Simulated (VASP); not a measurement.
Wanted: the native input for a VASP 6.6.1 run.

```
Task                   : single point
Functional             : PBEsol
Potentials or basis    : VASP PAW PBE potentials, release 64 (Zr_sv, S)
Cutoff                 : 520 eV
k mesh                 : 12 × 12 × 12
Occupations            : gaussian, width 0.15 eV
Spin                   : no spin polarisation
Dipole correction      : no
Further INCAR settings : ALGO = Normal; EDIFF = 1e-06; NBANDS = 32
```

The structure of Zr3S2 lies in POSCAR:

```
Zr3S2
1.0
    3.0078015898      1.7365550576      3.6064325840
   -3.0078015898      1.7365550576      3.6064325840
    0.0000000000     -3.4731101151      3.6064325841
Zr S
3 2
Direct
    0.1618381745      0.8381618255      0.5000000000
    0.5000000000      0.1618381745      0.8381618255
    0.8381618255      0.5000000000      0.1618381745
    0.3349612447      0.3349612447      0.3349612447
    0.6650387553      0.6650387553      0.6650387553
```

This cell differs from its parent crystal: strain +0.050 along x and y, +0.050 along z.

These files were run (other wordings do the same):

INCAR

```
SYSTEM = Zr3S2
  PREC = Accurate
  ENCUT = 520
  EDIFF = 1E-6
  ISMEAR = 0
  SIGMA = 0.15
  LREAL = .False.
  LASPH = .True.
  NELM = 100
  ALGO = Normal
  ISIF = 2
  LWAVE = .False.
  LCHARG = .False.
  GGA = PS
  NBANDS = 32
```

KPOINTS

```
Automatic mesh
0
Gamma
  12 12 12
  0 0 0
```

Potentials or basis: VASP PAW PBE potentials, release 64 (Zr_sv, S).

Run with:

```sh
$ cat potpaw_PBE.64/Zr_sv/POTCAR potpaw_PBE.64/S/POTCAR > POTCAR
$ mpirun -np 1 vasp_std > vasp.out
```

Results of the run:

| Property | Result |
| --- | --- |
| Pressure | -14.0 GPa |
| Largest force | 0.304 eV/Å |
| Band gap on the k mesh | zero (bands 24 and 25 overlap by 0.31 eV) |

Caveat: the cell differs from its parent crystal (strain +0.050 along x and y, +0.050 along z); the cell stands under tension; the PAW data sets were made with another functional, which shifts forces and pressure a little.

It took 5 min on 1 thread of Intel(R) Xeon(R) 6975P-C (Granite Rapids), with other jobs on the host, peak memory 0.63 GiB.
